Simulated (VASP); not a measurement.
Set up this calculation in VASP 6.6.1, as the native input.

- Task: single point
- Functional: PBE
- Potentials or basis: VASP PAW PBE potentials, release 64 (In_d, Sb)
- Cutoff: 520 eV
- k mesh: 9 × 8 × 15
- Occupations: fermi-dirac, width 0.05 eV
- Spin: no spin polarisation
- Dipole correction: no
- Further INCAR settings: ALGO = Normal; EDIFF = 1e-06; NBANDS = 26

The structure of InSb lies in POSCAR:

```
InSb
1.0
    5.3924778551      0.0000000000      0.0000000000
    0.0000000000      5.7498289170      0.0000000000
    0.0000000000      0.0000000000      3.0832853594
In Sb
2 2
Direct
    0.0000000000      0.0000000000      0.1722389182
    0.5000000000      0.5000000000     -0.1722389182
    0.5000000000      0.0000000000      0.7149606498
    0.0000000000      0.5000000000      0.2850393502
```

These files were run (other wordings do the same):

INCAR

```
SYSTEM = InSb
PREC     = Accurate       ! precision mode
ENCUT    = 520            ! plane-wave cutoff, eV
EDIFF    = 1E-6           ! SCF threshold, eV
ISMEAR   = -1             ! smearing method
SIGMA    = 0.05           ! smearing width, eV
LREAL    = .FALSE.        ! projectors in reciprocal space
LASPH    = .TRUE.         ! aspherical terms in the spheres
NELM     = 100            ! most SCF steps
ALGO     = Normal         ! electronic algorithm
ISIF     = 2              ! what is computed and relaxed
LWAVE    = .FALSE.        ! write WAVECAR
LCHARG   = .TRUE.         ! write CHGCAR
GGA      = PE             ! functional
LELF     = .TRUE.         ! ELF
LVHAR    = .TRUE.       
NBANDS   = 26             ! bands
```

KPOINTS

```
regular mesh
0
G
  9 8 15
  0 0 0
```

Potentials or basis: VASP PAW PBE potentials, release 64 (In_d, Sb).

Launch:

```sh
$ cat potpaw_PBE.64/In_d/POTCAR potpaw_PBE.64/Sb/POTCAR > POTCAR
$ mpirun -np 1 vasp_std > vasp.out
```

It gave:

| Quantity | Value |
| --- | --- |
| Pressure | 11.6 GPa |
| Band gap on the k mesh | zero (bands 18 and 19 overlap by 3.67 eV) |

Caveat: the cell stands under pressure; spin-orbit coupling is left out, which moves the levels of the heavy elements.

Wall time 3 min on 1 thread of AMD EPYC 9R45 96-Core Processor (Zen 5), with other jobs on the host, peak memory 0.5 GiB.
